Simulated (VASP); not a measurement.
# MgZr2O3: single point with PBE

Crystal: MgZr2O3.

```xyz
6
Lattice="2.8325 -3.0623 -0.0161 2.8325 3.0623 -0.0161 -2.8080 0.0000 6.6882" Properties=species:S:1:pos:R:3 pbc="T T T"
Mg    1.4285    0.0000    3.3280
Zr    2.8325    0.0000   -0.0161
Zr    0.0000    0.0000    0.0000
O     1.4332    0.0000    5.2068
O     1.4237    0.0000    1.4492
O    -1.4040    0.0000    3.3441
```

The cell was generated, and may not be a known phase.

| Property | Result |
| --- | --- |
| Program | VASP 6.6.1 |
| Task | single point |
| Functional | PBE |
| Potentials or basis | VASP PAW PBE potentials, release 64 (Mg, Zr_sv, O) |
| Cutoff | 600 eV |
| k mesh | 4 × 4 × 2 |
| Occupations | gaussian, width 0.15 eV |
| Spin | no spin polarisation |

```
Pressure               : 0.1 GPa
Largest force          : 0.092 eV/Å
Band gap on the k mesh : zero (bands 22 and 23 overlap by 0.60 eV)
```

Forces on the atoms (eV/Å):
```
Mg   0.000  0.000  0.000
Zr   0.000  0.000  0.000
Zr   0.000  0.000  0.000
O   -0.001  0.000 -0.092
O    0.001  0.000  0.092
O    0.000  0.000  0.000
```

Stress tensor (GPa, compression positive):
```
 0.29  0.00 -0.01
 0.00  0.10  0.00
-0.01  0.00 -0.18
```

Levels at points of the mesh, in eV from the Fermi level:
| k point | band 18 | band 19 | band 20 | band 21 | band 22 | band 23 | band 24 | band 25 | band 26 | band 27 |
| --- | --- | --- | --- | --- | --- | --- | --- | --- | --- | --- |
| (0.00, 0.00, 0.00) | -3.04 | -1.17 | -0.69 | -0.57 | -0.26 | -0.12 | 0.60 | 1.02 | 3.17 | 3.39 |
| (0.50, 0.00, 0.00) | -1.04 | -0.71 | -0.26 | -0.17 | 0.08 | 0.96 | 1.32 | 1.70 | 1.79 | 2.33 |
| (0.50, 0.50, 0.00) | -1.27 | -0.88 | -0.64 | -0.64 | -0.51 | 0.64 | 1.50 | 3.06 | 3.07 | 3.19 |
| (0.00, 0.00, 0.50) | -3.12 | -1.34 | -0.59 | -0.44 | -0.35 | -0.14 | 0.63 | 1.83 | 2.19 | 3.49 |
| (0.50, 0.00, 0.50) | -1.04 | -0.71 | -0.26 | -0.17 | 0.08 | 0.96 | 1.33 | 1.69 | 1.80 | 2.32 |
| (0.50, 0.50, 0.50) | -1.58 | -1.04 | -0.72 | -0.65 | -0.25 | 0.70 | 2.13 | 3.06 | 3.17 | 3.24 |

It took 2.6 min on 1 thread of Intel Xeon 8259CL, on a shared host, peak memory 0.29 GiB.

Caveat: the k points lie up to 0.47 Å⁻¹ apart, too coarse for converged energies and pressures of a metal.
